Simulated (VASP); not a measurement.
Set up this calculation in VASP 6.6.1, as the native input.

```yaml
Task: single point
Functional: PBE
Potentials_or_basis: VASP PAW PBE potentials, release 64 (K_sv, Al)
Cutoff: 500 eV
k_mesh: 6 × 6 × 6
Occupations: gaussian, width 0.1 eV
Spin: no spin polarisation
Dipole_correction: no
Further_INCAR_settings: ALGO = Normal; EDIFF = 1e-06; NBANDS = 13
```

The structure of KAl lies in POSCAR:

```
KAl
1.0
    2.0795036400      1.2006019900      5.6730167500
   -2.0795036400      1.2006019900      5.6730167500
    0.0000000000     -2.4012039700      5.6730167500
K Al
1 1
Direct
    0.0000000000      0.0000000000      0.0000000000
    0.5000000000      0.5000000000      0.5000000000
```

The cell was generated, and may not be a known phase.

The input as run:

INCAR

```
PREC     = Accurate       # precision mode
ENCUT    = 500            # plane-wave cutoff, eV
EDIFF    = 1E-6           # SCF threshold, eV
ISMEAR   = 0              # smearing method
SIGMA    = 0.1            # smearing width, eV
LREAL    = F              # projectors in reciprocal space
LASPH    = T              # aspherical terms in the spheres
NELM     = 120            # most SCF steps
ALGO     = Normal         # electronic algorithm
ISIF     = 2              # what is computed and relaxed
LWAVE    = F              # write WAVECAR
LCHARG   = F              # write CHGCAR
GGA      = PE             # functional
NBANDS   = 13             # bands
GGA_COMPAT= F
```

KPOINTS

```
regular mesh
0
Gamma
  6 6 6
```

Potentials or basis: VASP PAW PBE potentials, release 64 (K_sv, Al).

Run with:

```bash
$ cat potpaw_PBE.64/K_sv/POTCAR potpaw_PBE.64/Al/POTCAR > POTCAR
$ mpirun -np 1 vasp_std > vasp.out
```

It gave:

```json
{
  "Pressure": "-1.4 GPa",
  "Band gap on the k mesh": "zero (bands 6 and 7 overlap by 0.45 eV)"
}
```

Run time: 41 s on 1 thread of Intel(R) Xeon(R) Processor (Emerald Rapids) (shared host), peak memory 0.32 GiB.
